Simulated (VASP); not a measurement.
Wanted: the native input for a VASP 6.6.1 run.

```
Task                   : single point
Functional             : PBE
Potentials or basis    : VASP PAW PBE potentials, release 64 (Y_sv, Re)
Cutoff                 : 600 eV
k mesh                 : 8 × 8 × 8
Occupations            : gaussian, width 0.05 eV
Spin                   : no spin polarisation
Dipole correction      : no
Further INCAR settings : ALGO = Normal; EDIFF = 1e-06; NBANDS = 24
```

The structure of YRe3 lies in POSCAR:

```
YRe3
1.0
    4.0375067781      0.0000000000      0.0000000000
    0.0000000000      4.0375067781      0.0000000000
    0.0000000000      0.0000000000      4.0375067781
Y Re
1 3
Direct
    0.0000000000      0.0000000000      0.0000000000
    0.0000000000      0.5000000000      0.5000000000
    0.5000000000      0.5000000000      0.0000000000
    0.5000000000      0.0000000000      0.5000000000
```

The input as run:

INCAR

```
PREC = Accurate
ENCUT = 600
EDIFF = 1E-6
ISMEAR = 0
SIGMA = 0.05
LREAL = False
LASPH = True
NELM = 120
ALGO = Normal
ISIF = 2
LWAVE = False
LCHARG = False
GGA = PE
NBANDS = 24
GGA_COMPAT = False
```

KPOINTS

```
regular mesh
0
Gamma
  8 8 8
```

Potentials or basis: VASP PAW PBE potentials, release 64 (Y_sv, Re).

Command:

```console
$ cat potpaw_PBE.64/Y_sv/POTCAR potpaw_PBE.64/Re/POTCAR > POTCAR
$ mpirun -np 1 vasp_std > vasp.out
```

It gave:

| Property | Result |
| --- | --- |
| Pressure | 13.1 GPa |
| Band gap on the k mesh | zero (bands 16 and 17 overlap by 2.23 eV) |

Caveat: the cell stands under pressure; spin-orbit coupling is left out, which moves the levels of the heavy elements.

Run time: 38 s on 1 thread of Intel Xeon 8481C, with other jobs on the host, peak memory 0.23 GiB.
